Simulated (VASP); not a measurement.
# GaN (F-43m) in VASP: single point with PBE+D3(BJ)

Aim: the single point of GaN with PBE+D3(BJ).

Everything below comes from runs of VASP 6.6.1. Logs are shortened: lines on timing, memory, paths and dates and some standing lists are left out, and cuts for length are marked.

## (1) The cell of the first run

The structure is cubic, space group F-43m (No. 216). The conventional cell has a = 4.507 Å, b = 4.507 Å, c = 4.507 Å, α = 90.00°, β = 90.00°, γ = 90.00°. Ga (site symmetry -43m) has 4 N at 1.95 Å within 2.6 Å. N (site symmetry -43m) has 4 Ga at 1.95 Å within 2.6 Å.

## (2) Single point, PBE+D3(BJ)

Input file INCAR:

```
SYSTEM = GaN
ALGO = Normal
EDIFF = 1E-6
ENCUT = 600
GGA = PE
GGA_COMPAT = .False.
ISIF = 2
ISMEAR = 0
IVDW = 12
LASPH = .True.
LCHARG = .True.
LELF = .True.
LREAL = .False.
LVHAR = .True.
LWAVE = .False.
NBANDS = 16
NELM = 120
PREC = Accurate
SIGMA = 0.1
```

Input file KPOINTS:

```
k-points
0
Gamma
  8 8 8
  0 0 0
```

Input file POSCAR:

```
GaN
1.0
    0.0000000000      2.2535006075      2.2535006075
    2.2535006075      0.0000000000      2.2535006075
    2.2535006075      2.2535006075      0.0000000000
Ga N
1 1
Direct
    0.0000000000      0.0000000000      0.0000000000
    0.7500000000      0.7500000000      0.7500000000
```

Potentials or basis: VASP PAW PBE potentials, release 64 (Ga_d, N).

Launch:

```
cat potpaw_PBE.64/Ga_d/POTCAR potpaw_PBE.64/N/POTCAR > POTCAR
mpirun -np 1 vasp_std > vasp.out
```

OUTCAR:

```text
SYSTEM = GaN
   EDIFF = 1E-6
   ENCUT = 600
   GGA = PE
   ISIF = 2
   ISMEAR = 0
   IVDW = 12
   LASPH = .True.
   LREAL = .False.
   NELM = 120
   PREC = Accurate
 IVDW          = 12

 ion  position               nearest neighbor table
   1  0.000  0.000  0.000-   2 1.95   2 1.95   2 1.95   2 1.95
   2  0.750  0.750  0.750-   1 1.95   1 1.95   1 1.95   1 1.95

  LATTYP: Found a face centered cubic cell.
 ALAT       =     4.5070012150

  Lattice vectors:

 A1 = (   0.0000000000,   2.2535006075,   2.2535006075)
 A2 = (   2.2535006075,   0.0000000000,   2.2535006075)
 A3 = (   2.2535006075,   2.2535006075,   0.0000000000)

Analysis of symmetry for initial positions (statically):
=====================================================================
 Subroutine PRICEL returns:
 Original cell was already a primitive cell.

 Routine SETGRP: Setting up the symmetry group for a
 face centered cubic supercell.

 Subroutine GETGRP returns: Found 24 space group operations
 (whereof 24 operations were pure point group operations)
 out of a pool of 48 trial point group operations.

The static configuration has the point symmetry T_d .

Analysis of symmetry for dynamics (positions and initial velocities):
=====================================================================
 Subroutine PRICEL returns:
 Original cell was already a primitive cell.

 Routine SETGRP: Setting up the symmetry group for a
 face centered cubic supercell.

 Subroutine GETGRP returns: Found 24 space group operations
 (whereof 24 operations were pure point group operations)
 out of a pool of 48 trial point group operations.

The dynamic configuration has the point symmetry T_d .

 Subroutine INISYM returns: Found 24 space group operations
 (whereof 24 operations are pure point group operations),
 and found     1 'primitive' translations

----------------------------------------------------------------------------------------

                                     Primitive cell

  volume of cell :      22.8877

  direct lattice vectors                    reciprocal lattice vectors
     0.000000000  2.253500607  2.253500607    -0.221877020  0.221877020  0.221877020
     2.253500607  0.000000000  2.253500607     0.221877020 -0.221877020  0.221877020
     2.253500607  2.253500607  0.000000000     0.221877020  0.221877020 -0.221877020

  length of vectors
     3.186931122  3.186931122  3.186931122     0.384302272  0.384302272  0.384302272

  position of ions in fractional coordinates (direct lattice)
     0.000000000  0.000000000  0.000000000
     0.750000000  0.750000000  0.750000000

  ion indices of the primitive-cell ions
   primitive index   ion index
                 1           1
                 2           2

----------------------------------------------------------------------------------------

 KPOINTS: k-points

Automatic generation of k-mesh.
 Grid dimensions read from file:
 generate k-points for:    8    8    8

 Generating k-lattice:

  Cartesian coordinates                     Fractional coordinates (reciprocal lattice)
    -0.027734628  0.027734628  0.027734628     0.125000000  0.000000000  0.000000000
     0.027734628 -0.027734628  0.027734628     0.000000000  0.125000000  0.000000000
     0.027734628  0.027734628 -0.027734628     0.000000000  0.000000000  0.125000000

  Length of vectors
     0.048037784  0.048037784  0.048037784

  Shift w.r.t. Gamma in fractional coordinates (k-lattice)
     0.000000000  0.000000000  0.000000000

 Subroutine IBZKPT returns following result:
 ===========================================

 Found     29 irreducible k-points:

 Following reciprocal coordinates:
            Coordinates               Weight
  0.000000  0.000000  0.000000      1.000000
  0.125000  0.000000  0.000000      8.000000
  0.250000  0.000000  0.000000      8.000000
  0.375000  0.000000  0.000000      8.000000
  0.500000  0.000000  0.000000      4.000000
  0.125000  0.125000  0.000000      6.000000
[... 16 lines left out ...]
  0.500000  0.250000  0.125000     48.000000
 -0.375000  0.250000  0.125000     24.000000
 [... further k-points ...]
   k-points           NKPTS =     29   k-points in BZ     NKDIM =     29   number of bands    NBANDS=     16
   number of dos      NEDOS =    301   number of ions     NIONS =      2
   total plane-waves  NPLWV =  21952
   dimension x,y,z NGX =    28 NGY =   28 NGZ =   28
   dimension x,y,z NGXF=    56 NGYF=   56 NGZF=   56
   ions per type =               1   1
   NGX,Y,Z   is equivalent  to a cutoff of  14.61, 14.61, 14.61 a.u.
   NGXF,Y,Z  is equivalent  to a cutoff of  29.21, 29.21, 29.21 a.u.
 SYSTEM =  GaN
   PREC   = accura    normal or accurate (medium, high low for compatibility)
   ISTART =      0    job   : 0-new  1-cont  2-samecut
   ICHARG =      2    charge: 1-file 2-atom 10-const
   ISPIN  =      1    spin polarized calculation?
   LNONCOLLINEAR =      F non collinear calculations
   LSORBIT =      F    spin-orbit coupling
   LASPH  =      T    aspherical Exc in radial PAW
   ENCUT  =  600.0 eV  44.10 Ry    6.64 a.u.   6.37  6.37  6.37*2*pi/ulx,y,z
   NELM   =    120;   NELMIN=  2; NELMDL= -5     # of ELM steps
   EDIFF  = 0.1E-05   stopping-criterion for ELM
   LREAL  =      F    real-space projection
   EDIFFG = 0.1E-04   stopping-criterion for IOM
   NSW    =      0    number of steps for IOM
   IBRION =     -1    ionic relax: 0-MD 1-quasi-New 2-CG
   NFREE  =      0    steps in history (QN), initial steepest desc. (CG)
   ISIF   =      2    stress and relaxation
   ISYM   =      2    0-nonsym 1-usesym 2-fastsym
   POTIM  = 0.5000    time-step for ionic-motion
   TEBEG  =    0.0;   TEEND  =   0.0 temperature during run
   PSTRESS=    0.0 pullay stress
   NELECT =      18.0000    total number of electrons
   NUPDOWN=      -1.0000    fix difference up-down
   EMIN   =  10.00;   EMAX   =-10.00  energy-range for DOS
   EFERMI =   0.00;   METHOD = LEGACY
   ISMEAR =     0;   SIGMA  =   0.10  broadening in eV -4-tet -1-fermi 0-gaus
   EFERMI_NEDOS =   21; number of points for ismear=-14 and -15
   IALGO  =     38    algorithm
   IMIX   =      4    mixing-type and parameters
     AMIX     =   0.40;   BMIX     =  1.00
     AMIX_MAG =   1.60;   BMIX_MAG =  1.00
  volume/ion in A,a.u.               =      11.44        77.23
  Fermi-wavevector in a.u.,A,eV,Ry     =   1.511117  2.855596 31.068543  2.283473
  Thomas-Fermi vector in A             =   2.621216
   LORBIT       =      0    0 simple, 1 ext, 2 COOP (PROOUT), +10 PAW based schemes
   GGA     = PE    functional components
   LHFCALC =     F    Hartree Fock is set to
   AEXX    =    0.0000 exact exchange contribution
   IVDW    =    12    specifies the selected vdW correction
   LEPSILON=     F    determine dielectric tensor
   LRPA    =     F    only Hartree local field effects (RPA)
 non-spin polarized calculation
 Gauss-broadening in eV      SIGMA  =   0.10
  energy-cutoff  :      600.00
  volume of cell :       22.89
 maximum number of plane-waves:       778
 NGX is ok and might be reduce to    28

 number of electron      18.0000005 magnetization

 Free energy of the ion-electron system (eV)
  ---------------------------------------------------
  ext. energy  EPLUGINS =         0.00000000
  ---------------------------------------------------
  free energy    TOTEN  =       -12.14419162 eV

  energy without entropy =      -12.14419162  energy(sigma->0) =      -12.14419162

 E-fermi :   5.7611     XC(G=0): -11.6669

 val. band max:        5.2817605614   @ k =   0.0000   0.0000   0.0000
 cond. band min:       7.0059689687   @ k =   0.0000   0.0000   0.0000
 fundamental gap:      1.7242084074
 Fermi energy:         5.7611141637

 k-point     1 :       0.0000    0.0000    0.0000
  band No.  band energies     occupation
      1     -10.6526      2.00000
      2      -8.1609      2.00000
      3      -8.1609      2.00000
      4      -8.1609      2.00000
      5      -7.8411      2.00000
      6      -7.8411      2.00000
[... 8 lines left out ...]
     15      24.1369      0.00000
     16      24.1369      0.00000

 k-point     2 :       0.1250    0.0000    0.0000
  band No.  band energies     occupation
      1     -10.4845      2.00000
      2      -8.1403      2.00000
      3      -8.1403      2.00000
      4      -8.0966      2.00000
      5      -7.8428      2.00000
      6      -7.8428      2.00000
[... 8 lines left out ...]
     15      22.5415      0.00000
     16      22.5721      0.00000

 k-point     3 :       0.2500    0.0000    0.0000
  band No.  band energies     occupation
      1     -10.1094      2.00000
      2      -8.0999      2.00000
      3      -8.0999      2.00000
      4      -7.8363      2.00000
      5      -7.8363      2.00000
      6      -7.7958      2.00000
[... 8 lines left out ...]
     15      22.1536      0.00000
     16      22.1536      0.00000

 k-point     4 :       0.3750    0.0000    0.0000
  band No.  band energies     occupation
      1      -9.8262      2.00000
      2      -8.0772      2.00000
      3      -8.0772      2.00000
      4      -7.8106      2.00000
      5      -7.8106      2.00000
      6      -7.1107      2.00000
[... 8 lines left out ...]
     15      23.5590      0.00000
     16      23.5590      0.00000
[... 324 lines left out ...]
 k-point    22 :       0.3750    0.2500    0.1250
  band No.  band energies     occupation
      1      -9.8774      2.00000
      2      -8.0567      2.00000
      3      -8.0375      2.00000
      4      -7.9220      2.00000
      5      -7.8130      2.00000
      6      -7.4380      2.00000
[... 8 lines left out ...]
     15      24.4093      0.00000
     16      26.6186      0.00000

 k-point    23 :       0.5000    0.2500    0.1250
  band No.  band energies     occupation
      1      -9.6986      2.00000
      2      -8.0511      2.00000
      3      -8.0064      2.00000
      4      -7.8879      2.00000
      5      -7.8065      2.00000
      6      -6.7412      2.00000
[... 8 lines left out ...]
     15      24.4987      0.00000
     16      26.4183      0.00000

 k-point    24 :      -0.3750    0.2500    0.1250
  band No.  band energies     occupation
      1      -9.6459      2.00000
      2      -8.0566      2.00000
      3      -7.9947      2.00000
      4      -7.8610      2.00000
      5      -7.8082      2.00000
      6      -6.2860      2.00000
[... 8 lines left out ...]
     15      24.0837      0.00000
     16      26.3560      0.00000

 [... further k-points ...]

------------------------ aborting loop because EDIFF is reached ----------------------------------------

 Edisp (eV)   -0.50821

 E8    (eV) :    -0.2062

  FORCE on cell =-STRESS in cart. coord.  units (eV):
  Direction    XX          YY          ZZ          XY          YZ          ZX
  --------------------------------------------------------------------------------------
  -------------------------------------------------------------------------------------
  Total       0.17826     0.17826     0.17826     0.00000     0.00000    -0.00000
  in kB      12.47843    12.47843    12.47843     0.00000     0.00000    -0.00000
  external pressure =       12.48 kB  Pullay stress =        0.00 kB

 VOLUME and BASIS-vectors are now :
 -----------------------------------------------------------------------------
  energy-cutoff  :      600.00
  volume of cell :       22.89
      direct lattice vectors                 reciprocal lattice vectors
     0.000000000  2.253500607  2.253500607    -0.221877020  0.221877020  0.221877020
     2.253500607  0.000000000  2.253500607     0.221877020 -0.221877020  0.221877020
     2.253500607  2.253500607  0.000000000     0.221877020  0.221877020 -0.221877020

 POSITION                                       TOTAL-FORCE (eV/Angst)
 -----------------------------------------------------------------------------------
      0.00000      0.00000      0.00000        -0.000000      0.000000      0.000000
      3.38025      3.38025      3.38025         0.000000     -0.000000     -0.000000
 -----------------------------------------------------------------------------------
    total drift:                               -0.000000     -0.000000     -0.000000

  FREE ENERGIE OF THE ION-ELECTRON SYSTEM (eV)
  ---------------------------------------------------
  free  energy   TOTEN  =       -12.6523988809 eV

  energy  without entropy=      -12.6523988809  energy(sigma->0) =      -12.65239888
```

Wall time 20 s (1 thread of Intel Xeon 8481C, shared host); peak memory 0.17 GiB.

Results:

```yaml
Free_energy: -12.6524 eV
Pressure: 1.2 GPa
Band_gap_on_the_k_mesh: 1.72 eV
Dispersion_energy_per_atom: -0.254 eV
```
